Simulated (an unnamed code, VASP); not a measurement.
# Cl in VASP and in the unnamed code

```
CELL_PARAMETERS angstrom
3.14500 -2.25000 0.00000
3.14500 2.25000 0.00000
0.00000 0.00000 8.21000
ATOMIC_POSITIONS crystal
Cl 0.37000 0.63000 0.40000
Cl 0.13000 0.87000 0.90000
Cl 0.63000 0.37000 0.60000
Cl 0.87000 0.13000 0.10000
```

Alike in both runs: functional r2SCANh; k mesh 4 × 4 × 2; occupations fermi-dirac, width 0.05 eV; no spin polarisation.

```csv
,VASP,unnamed code
version,VASP 6.6.1,unnamed code
potentials or method,"VASP PAW PBE potentials, release 64 (Cl)",unnamed-code PAW
plane-wave cutoff (eV),520,500
valence electrons in the cell,28,28
task,single point,band structure
```

```tsv
	VASP	unnamed code	unnamed code less VASP
gap on the k mesh at the Fermi level (eV)	3.78	3.74	-0.034
least direct gap on the mesh (eV)	3.86	3.82	-0.034
pressure (GPa)	-1.4	-0.9	+0.46
traceless stress, the component that is largest in VASP (GPa)	1.46	1.10	-0.358
rms of the force components (eV/Å)	0.353	0.241	-0.1115
```

VASP's potentials were made for PBE, not for r2SCANh. Atom by atom the forces differ by 0.113 eV/Å (rms over components). The functional is the same, so the differences come from potentials, cutoffs and numerics.

The k mesh is coarse, so the values compare programs but aren't converged.

Run times:

|  | VASP | unnamed code |
| --- | --- | --- |
| wall time | not given | 9.2 min |
| run on | 1 core | 2 threads |
| processor | Intel Xeon Platinum 8375C (Ice Lake) | Intel Xeon at 2.5 GHz (Skylake/Cascade Lake) |
| launch command | `mpirun -np 1 vasp_std > vasp.out` | `dft run input.yaml --threads 2 --pin off --max-ram 5632MiB --backend cpu --events-out ev --progress --plain --runs-dir out` |

Each time is that of a single run on a host shared with other jobs, which can slow it. A run may also have computed things that aren't shown. The unnamed code was a development build. These times show the scale of the cost.
